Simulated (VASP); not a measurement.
Si12HO24 (a cell with a defect): single point with PBE

Si12HO24 (a cell with a defect):

```
CELL_PARAMETERS angstrom
-2.51041 4.34816 5.50927
5.02082 0.00000 5.50927
5.02082 8.69631 0.00000
ATOMIC_POSITIONS crystal
Si 0.41038 0.93291 0.03587
Si 0.91066 0.42200 0.29274
Si 0.00457 0.99491 0.26679
Si 0.50234 0.50081 0.02082
Si 0.10675 0.56384 0.45365
Si 0.60016 0.07190 0.20464
Si 0.40517 0.92843 0.53301
Si 0.90613 0.43408 0.78863
Si 0.00328 0.97613 0.75372
Si 0.50664 0.49810 0.51735
Si 0.09921 0.55848 0.96094
Si 0.59021 0.07201 0.70179
O 0.07458 0.46493 0.34486
O 0.57461 0.99681 0.07654
O 0.06850 0.80100 0.39325
O 0.57416 0.30919 0.14506
O 0.18861 0.02080 0.12176
O 0.69091 0.52253 0.37435
O 0.32654 0.46980 0.47523
O 0.82258 0.97356 0.22126
O 0.44817 0.69535 0.07719
O 0.93640 0.18656 0.33031
O 0.43704 0.01534 0.35717
O 0.93987 0.52043 0.11716
O 0.06874 0.45080 0.85376
O 0.55752 0.98728 0.58519
O 0.06576 0.79508 0.88436
O 0.57262 0.30718 0.64589
O 0.17972 0.02813 0.61444
O 0.68375 0.51483 0.87103
O 0.32063 0.47516 0.97923
O 0.81325 0.96257 0.71998
O 0.43266 0.69245 0.57980
O 0.91117 0.18008 0.83039
O 0.43451 0.02152 0.86020
O 0.95049 0.50949 0.61482
H 0.79206 0.15307 0.90806
```

```json
{
 "Program": "VASP 6.6.1",
 "Task": "single point",
 "Functional": "PBE",
 "Potentials or basis": "VASP PAW PBE potentials, release 64 (Si, O, H)",
 "Cutoff": "520 eV",
 "k mesh": "1 × 1 × 1",
 "Occupations": "fermi-dirac, width 0.01 eV",
 "Spin": "no spin polarisation"
}
```

The largest force is 0.214 eV/Å.

Forces in eV/Å, atoms in the order of the input:
```
Si   0.003 -0.020  0.009
Si   0.011 -0.024 -0.003
Si   0.003  0.010 -0.006
Si   0.006  0.006  0.024
Si  -0.005 -0.001 -0.022
Si  -0.011 -0.006  0.004
Si   0.017 -0.024 -0.001
Si  -0.044 -0.015 -0.007
Si   0.030  0.002  0.035
Si   0.005 -0.010 -0.007
Si  -0.027 -0.007  0.011
Si  -0.021 -0.004  0.001
O    0.010 -0.024 -0.001
O    0.008 -0.011  0.017
O    0.004 -0.017 -0.011
O   -0.012 -0.005 -0.001
O    0.007  0.018 -0.002
O    0.004 -0.002 -0.001
O    0.001 -0.011  0.016
O    0.008  0.005  0.014
O    0.002 -0.015  0.007
O    0.002 -0.022  0.004
O   -0.010  0.007  0.009
O   -0.010 -0.002 -0.009
O    0.016  0.005  0.016
O   -0.001  0.007 -0.010
O   -0.019  0.013 -0.011
O    0.001 -0.032 -0.005
O   -0.022  0.007  0.027
O    0.004  0.027 -0.029
O    0.010  0.004  0.007
O    0.027 -0.013 -0.007
O   -0.006 -0.020 -0.013
O   -0.021  0.009  0.019
O   -0.006  0.009  0.013
O   -0.041 -0.014  0.016
H    0.076  0.173 -0.101
```

Levels at points of the mesh, in eV from the Fermi level:
```
           k point  band 92  band 93  band 94  band 95  band 96  band 97  band 98  band 99  band 100  band 101
(0.00, 0.00, 0.00)    -0.57    -0.47    -0.43    -0.36    -0.34     5.10     7.17     7.49      7.75      8.03
```

Run time: 2.1 min on 1 thread of Intel Xeon 8481C, on a shared host, peak memory 0.51 GiB.

Caveat: the k points lie up to 0.92 Å⁻¹ apart, too coarse for converged energies, forces and pressures; the cell carries a net charge on a neutralising background, which shifts energy and pressure; the cell is charged against a uniform background, so pressure and absolute levels hang on convention.
